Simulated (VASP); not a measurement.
# Gd2Mn3P (R-3m) in VASP: single point with PBE

Aim: the single point of Gd2Mn3P with PBE.

Everything below comes from runs of VASP 6.6.1. Logs are shortened: lines on timing, memory, paths and dates and some standing lists are left out, and cuts for length are marked.

**1. The cell of the first run**

The structure is trigonal, space group R-3m (No. 166). The conventional cell has a = 5.176 Å, b = 5.176 Å, c = 12.679 Å, α = 90.00°, β = 90.00°, γ = 120.00°. Within 4.0 Å of Gd (site symmetry 3m) lie 9 Mn at 3.03 Å and 3 P at 3.03 Å and 4 Gd at 3.17 Å. Mn (site symmetry 2/m) has 4 Mn at 2.59 Å and 2 P at 2.59 Å and 6 Gd at 3.03 Å within 3.4 Å. P (site symmetry -3m) has 6 Mn at 2.59 Å and 6 Gd at 3.03 Å within 3.4 Å.

**2. Single point, PBE, collinear spin, ferrimagnetic start**

Input file INCAR:

```
SYSTEM = Gd2Mn3P
PREC = Accurate
ENCUT = 600
EDIFF = 1E-6
ISMEAR = -1
SIGMA = 0.15
LREAL = .False.
LASPH = .True.
NELM = 200
ALGO = Normal
ISIF = 2
LWAVE = .False.
LCHARG = .False.
ISPIN = 2
MAGMOM = 7.89 7.89 -2.3 -2.3 -2.3 0.04
LORBIT = 11
LMAXMIX = 6
GGA = PE
NBANDS = 53
GGA_COMPAT = .False.
```

Input file KPOINTS:

```
regular mesh
0
Gamma
  3 3 3
  0 0 0
```

Input file POSCAR:

```
Gd2Mn3P
1.0
    0.0000000000      3.6600000000      3.6600000000
    3.6600000000      0.0000000000      3.6600000000
    3.6600000000      3.6600000000      0.0000000000
Gd Mn P
2 3 1
Direct
    0.1250000000      0.1250000000      0.1250000000
    0.8750000000      0.8750000000      0.8750000000
    0.5000000000      0.5000000000      0.5000000000
    0.5000000000      0.5000000000      0.0000000000
    0.5000000000      0.0000000000      0.5000000000
    0.0000000000      0.5000000000      0.5000000000
```

Potentials or basis: VASP PAW PBE potentials, release 64 (Gd, Mn_pv, P).

Launch:

```sh
$ cat potpaw_PBE.64/Gd/POTCAR potpaw_PBE.64/Mn_pv/POTCAR potpaw_PBE.64/P/POTCAR > POTCAR
$ mpirun -np 1 vasp_std > vasp.out
```

OUTCAR:

```text
SYSTEM = Gd2Mn3P
   PREC = Accurate
   ENCUT = 600
   EDIFF = 1E-6
   ISMEAR = -1
   LREAL = .False.
   LASPH = .True.
   NELM = 200
   ISIF = 2
   ISPIN = 2
   LORBIT = 11
   GGA = PE

 ion  position               nearest neighbor table
   1  0.125  0.125  0.125-   4 3.03   5 3.03   6 3.03   3 3.03   5 3.03   6 3.03   3 3.03   4 3.03
                             6 3.03   3 3.03   4 3.03   5 3.03   2 3.17   2 3.17   2 3.17   2 3.17
   2  0.875  0.875  0.875-   3 3.03   4 3.03   5 3.03   3 3.03   4 3.03   6 3.03   3 3.03   5 3.03
                             6 3.03   4 3.03   5 3.03   6 3.03   1 3.17   1 3.17   1 3.17   1 3.17
   3  0.500  0.500  0.500-   4 2.59   5 2.59   6 2.59   4 2.59   5 2.59   6 2.59   2 3.03   1 3.03
                             2 3.03   1 3.03   2 3.03   1 3.03
   4  0.500  0.500  0.000-   3 2.59   3 2.59   5 2.59   6 2.59   5 2.59   6 2.59   1 3.03   2 3.03
                             2 3.03   1 3.03   2 3.03   1 3.03
   5  0.500  0.000  0.500-   3 2.59   4 2.59   3 2.59   4 2.59   6 2.59   6 2.59   1 3.03   1 3.03
                             2 3.03   1 3.03   2 3.03   2 3.03
   6  0.000  0.500  0.500-   3 2.59   4 2.59   5 2.59   3 2.59   4 2.59   5 2.59   1 3.03   2 3.03
                             1 3.03   2 3.03   1 3.03   2 3.03

  LATTYP: Found a face centered cubic cell.
 ALAT       =     7.3200000000

  Lattice vectors:

 A1 = (   0.0000000000,   3.6600000000,   3.6600000000)
 A2 = (   3.6600000000,   0.0000000000,   3.6600000000)
 A3 = (   3.6600000000,   3.6600000000,   0.0000000000)

Analysis of symmetry for initial positions (statically):
=====================================================================
 Subroutine PRICEL returns:
 Original cell was already a primitive cell.

 Routine SETGRP: Setting up the symmetry group for a
 face centered cubic supercell.

 Subroutine GETGRP returns: Found 12 space group operations
 (whereof  4 operations were pure point group operations)
 out of a pool of 48 trial point group operations.

The static configuration has the point symmetry C_2h.
 The point group associated with its full space group is D_3d.

Analysis of symmetry for dynamics (positions and initial velocities):
=====================================================================
 Subroutine PRICEL returns:
 Original cell was already a primitive cell.

 Routine SETGRP: Setting up the symmetry group for a
 face centered cubic supercell.

 Subroutine GETGRP returns: Found 12 space group operations
 (whereof  4 operations were pure point group operations)
 out of a pool of 48 trial point group operations.

The dynamic configuration has the point symmetry C_2h.
 The point group associated with its full space group is D_3d.

Analysis of structural, dynamic, and magnetic symmetry:
=====================================================================
 Subroutine PRICEL returns:
 Original cell was already a primitive cell.

 Routine SETGRP: Setting up the symmetry group for a
 face centered cubic supercell.

 Subroutine GETGRP returns: Found 12 space group operations
 (whereof  4 operations were pure point group operations)
 out of a pool of 48 trial point group operations.

The overall configuration has the point symmetry C_2h.
 The point group associated with its full space group is D_3d.

 Subroutine INISYM returns: Found 12 space group operations
 (whereof  4 operations are pure point group operations),
 and found     1 'primitive' translations

----------------------------------------------------------------------------------------

                                     Primitive cell

  volume of cell :      98.0558

  direct lattice vectors                    reciprocal lattice vectors
     0.000000000  3.660000000  3.660000000    -0.136612022  0.136612022  0.136612022
     3.660000000  0.000000000  3.660000000     0.136612022 -0.136612022  0.136612022
     3.660000000  3.660000000  0.000000000     0.136612022  0.136612022 -0.136612022

  length of vectors
     5.176021638  5.176021638  5.176021638     0.236618963  0.236618963  0.236618963

  position of ions in fractional coordinates (direct lattice)
     0.125000000  0.125000000  0.125000000
     0.875000000  0.875000000  0.875000000
     0.500000000  0.500000000  0.500000000
     0.500000000  0.500000000  0.000000000
     0.500000000  0.000000000  0.500000000
     0.000000000  0.500000000  0.500000000

  ion indices of the primitive-cell ions
   primitive index   ion index
                 1           1
                 2           2
                 3           3
                 4           4
                 5           5
                 6           6

----------------------------------------------------------------------------------------

 KPOINTS: regular mesh

Automatic generation of k-mesh.
 Grid dimensions read from file:
 generate k-points for:    3    3    3

 Generating k-lattice:

  Cartesian coordinates                     Fractional coordinates (reciprocal lattice)
    -0.045537341  0.045537341  0.045537341     0.333333333  0.000000000  0.000000000
     0.045537341 -0.045537341  0.045537341     0.000000000  0.333333333  0.000000000
     0.045537341  0.045537341 -0.045537341     0.000000000  0.000000000  0.333333333

  Length of vectors
     0.078872988  0.078872988  0.078872988

  Shift w.r.t. Gamma in fractional coordinates (k-lattice)
     0.000000000  0.000000000  0.000000000

 Subroutine IBZKPT returns following result:
 ===========================================

 Found      6 irreducible k-points:

 Following reciprocal coordinates:
            Coordinates               Weight
  0.000000  0.000000  0.000000      1.000000
  0.333333  0.000000  0.000000      2.000000
  0.000000  0.333333  0.000000      6.000000
  0.333333  0.333333  0.000000      6.000000
 -0.333333  0.333333  0.000000      6.000000
  0.000000 -0.333333  0.333333      6.000000
   k-points           NKPTS =      6   k-points in BZ     NKDIM =      6   number of bands    NBANDS=     53
   number of dos      NEDOS =    301   number of ions     NIONS =      6
   total plane-waves  NPLWV =  74088
   dimension x,y,z NGX =    42 NGY =   42 NGZ =   42
   dimension x,y,z NGXF=    84 NGYF=   84 NGZF=   84
   ions per type =               2   3   1
   NGX,Y,Z   is equivalent  to a cutoff of  13.49, 13.49, 13.49 a.u.
   NGXF,Y,Z  is equivalent  to a cutoff of  26.98, 26.98, 26.98 a.u.
 SYSTEM =  Gd2Mn3P
   PREC   = accura    normal or accurate (medium, high low for compatibility)
   ISTART =      0    job   : 0-new  1-cont  2-samecut
   ICHARG =      2    charge: 1-file 2-atom 10-const
   ISPIN  =      2    spin polarized calculation?
   LNONCOLLINEAR =      F non collinear calculations
   LSORBIT =      F    spin-orbit coupling
   LASPH  =      T    aspherical Exc in radial PAW
   ENCUT  =  600.0 eV  44.10 Ry    6.64 a.u.  10.34 10.34 10.34*2*pi/ulx,y,z
   NELM   =    200;   NELMIN=  2; NELMDL= -5     # of ELM steps
   EDIFF  = 0.1E-05   stopping-criterion for ELM
   LREAL  =      F    real-space projection
   EDIFFG = 0.1E-04   stopping-criterion for IOM
   NSW    =      0    number of steps for IOM
   IBRION =     -1    ionic relax: 0-MD 1-quasi-New 2-CG
   NFREE  =      0    steps in history (QN), initial steepest desc. (CG)
   ISIF   =      2    stress and relaxation
   ISYM   =      2    0-nonsym 1-usesym 2-fastsym
   POTIM  = 0.5000    time-step for ionic-motion
   TEBEG  =    0.0;   TEEND  =   0.0 temperature during run
   PSTRESS=    0.0 pullay stress
   NELECT =      80.0000    total number of electrons
   NUPDOWN=      -1.0000    fix difference up-down
   EMIN   =  10.00;   EMAX   =-10.00  energy-range for DOS
   EFERMI =   0.00;   METHOD = LEGACY
   ISMEAR =    -1;   SIGMA  =   0.15  broadening in eV -4-tet -1-fermi 0-gaus
   EFERMI_NEDOS =   21; number of points for ismear=-14 and -15
   IALGO  =     38    algorithm
   IMIX   =      4    mixing-type and parameters
     AMIX     =   0.40;   BMIX     =  1.00
     AMIX_MAG =   1.60;   BMIX_MAG =  1.00
  volume/ion in A,a.u.               =      16.34       110.29
  Fermi-wavevector in a.u.,A,eV,Ry     =   1.529726  2.890764 31.838485  2.340063
  Thomas-Fermi vector in A             =   2.637307
   LORBIT       =     11    0 simple, 1 ext, 2 COOP (PROOUT), +10 PAW based schemes
   GGA     = PE    functional components
   LHFCALC =     F    Hartree Fock is set to
   AEXX    =    0.0000 exact exchange contribution
   IVDW    =     0    specifies the selected vdW correction
   LEPSILON=     F    determine dielectric tensor
   LRPA    =     F    only Hartree local field effects (RPA)
 spin polarized calculation
  energy-cutoff  :      600.00
  volume of cell :       98.06
 maximum number of plane-waves:      3293
 NGX is ok and might be reduce to    42

 number of electron      80.0000014 magnetization       3.0105260

 number of electron      80.0000014 magnetization      -8.3985213

 Free energy of the ion-electron system (eV)
  ---------------------------------------------------
  ext. energy  EPLUGINS =         0.00000000
  ---------------------------------------------------
  free energy    TOTEN  =       -57.47832927 eV

  energy without entropy =      -56.90405212  energy(sigma->0) =      -57.19119070

 E-fermi :   6.9714     XC(G=0): -12.1858

 val. band max:        6.9605146575   @ k =   0.0000   0.0000   0.0000
 cond. band min:       6.9913384415   @ k =   0.3333   0.0000   0.0000
 fundamental gap:      0.0308237840
 Fermi energy:         6.9714071726

 spin component 1

 k-point     1 :       0.0000    0.0000    0.0000
  band No.  band energies     occupation
      1     -41.7910      1.00000
      2     -41.7134      1.00000
      3     -41.7134      1.00000
      4     -41.6400      1.00000
      5     -41.6259      1.00000
      6     -41.6259      1.00000
[... 44 lines left out ...]
     51       8.5073      0.00004
     52       8.5160      0.00003
[... 273 lines left out ...]
     51       8.5340      0.00003
     52       8.8061      0.00000
 Fermi energy:         6.9714071726

 spin component 2

 k-point     1 :       0.0000    0.0000    0.0000
  band No.  band energies     occupation
      1     -39.6135      1.00000
      2     -39.4155      1.00000
      3     -39.4155      1.00000
      4     -39.3474      1.00000
      5     -39.3223      1.00000
      6     -39.3223      1.00000
[... 44 lines left out ...]
     51       8.7905      0.00001
     52       8.7905      0.00001
[... 273 lines left out ...]
     51       8.6404      0.00001
     52       8.8612      0.00000
 [bands above 52 left out]

------------------------ aborting loop because EDIFF is reached ----------------------------------------

  FORCE on cell =-STRESS in cart. coord.  units (eV):
  Direction    XX          YY          ZZ          XY          YZ          ZX
  --------------------------------------------------------------------------------------
  -------------------------------------------------------------------------------------
  Total        0.9525358      0.9525358      0.9525358      1.0434777     -1.0434777      1.0434777
  in kB       15.5639077     15.5639077     15.5639077     17.0498480    -17.0498480     17.0498480
  external PRESSURE =      15.5639077 kB  Pullay stress =       0.0000000 kB

 VOLUME and BASIS-vectors are now :
 -----------------------------------------------------------------------------
  energy-cutoff  :      600.00
  volume of cell :       98.06
      direct lattice vectors                 reciprocal lattice vectors
     0.000000000  3.660000000  3.660000000    -0.136612022  0.136612022  0.136612022
     3.660000000  0.000000000  3.660000000     0.136612022 -0.136612022  0.136612022
     3.660000000  3.660000000  0.000000000     0.136612022  0.136612022 -0.136612022

 POSITION                                       TOTAL-FORCE (eV/Angst)
 -----------------------------------------------------------------------------------
      0.91500      0.91500      0.91500        -0.115144      0.115144      0.115144
      6.40500      6.40500      6.40500         0.115144     -0.115144     -0.115144
      3.66000      3.66000      3.66000         0.000000      0.000000      0.000000
      1.83000      1.83000      3.66000        -0.000000      0.000000      0.000000
      1.83000      3.66000      1.83000         0.000000      0.000000      0.000000
      3.66000      1.83000      1.83000         0.000000      0.000000      0.000000
 -----------------------------------------------------------------------------------
    total drift:                               -0.000000      0.000000      0.000000

  FREE ENERGIE OF THE ION-ELECTRON SYSTEM (eV)
  ---------------------------------------------------
  free  energy   TOTEN  =       -57.4783292709 eV

  energy  without entropy=      -56.9040521246  energy(sigma->0) =      -57.19119070

 total charge

# of ion       s       p       d       f       tot
--------------------------------------------------
    1        2.061   5.595   0.707   6.989  15.353
    2        2.061   5.595   0.707   6.989  15.353
    3        0.364   6.255   5.117   0.000  11.736
    4        0.364   6.255   5.117   0.000  11.736
    5        0.364   6.255   5.117   0.000  11.736
    6        1.002   1.421   0.000   0.000   2.423
--------------------------------------------------
tot          6.215  31.377  16.766  13.979  68.337

 magnetization (x)

# of ion       s       p       d       f       tot
--------------------------------------------------
    1       -0.016   0.066  -0.240  -6.775  -6.965
    2       -0.016   0.066  -0.240  -6.775  -6.965
    3        0.015  -0.001   2.117   0.000   2.132
    4        0.015  -0.001   2.117   0.000   2.132
    5        0.015  -0.001   2.117   0.000   2.132
    6        0.004  -0.038   0.000   0.000  -0.034
--------------------------------------------------
tot          0.018   0.091   5.872 -13.549  -7.569
```

Wall time 12 min (1 thread of Intel Xeon (Emerald Rapids), shared host); peak memory 0.38 GiB.

What came out:

| Property | Result |
| --- | --- |
| Free energy | -57.4783 eV |
| Pressure | 1.6 GPa |
| Largest force | 0.199 eV/Å |
| Net moment | -8.40 μB per cell |
| Site moments | Gd -6.96; Mn +2.13; P -0.03 μB |
| Valence electrons inside the program's atomic spheres | Gd 15.35; Mn 11.74; P 2.42 |

Forces in eV/Å, atoms in the order of the input:
```
Gd  -0.115  0.115  0.115
Gd   0.115 -0.115 -0.115
Mn   0.000  0.000  0.000
Mn   0.000  0.000  0.000
Mn   0.000  0.000  0.000
P    0.000  0.000  0.000
```

Stress tensor (GPa, compression positive):
```
 1.56  1.70  1.70
 1.70  1.56 -1.70
 1.70 -1.70  1.56
```

Levels at points of the mesh, in eV from the Fermi level:
Spin up:
```tsv
k point	band 33	band 34	band 35	band 36	band 37	band 38	band 39	band 40
(0.00, 0.00, 0.00)	-0.59	-0.45	-0.45	-0.01	-0.01	0.25	0.74	1.03
```
Spin down:
| k point | band 40 | band 41 | band 42 | band 43 | band 44 | band 45 | band 46 | band 47 | band 48 | band 49 |
| --- | --- | --- | --- | --- | --- | --- | --- | --- | --- | --- |
| (0.00, 0.00, 0.00) | -0.59 | -0.51 | -0.51 | -0.32 | -0.32 | -0.14 | -0.14 | 0.50 | 1.50 | 1.50 |

Caveat: the k points lie up to 0.50 Å⁻¹ apart; spin-orbit coupling is left out, which moves the levels of the heavy elements; semilocal functionals describe open f shells poorly, which spoils levels, moments and volumes.
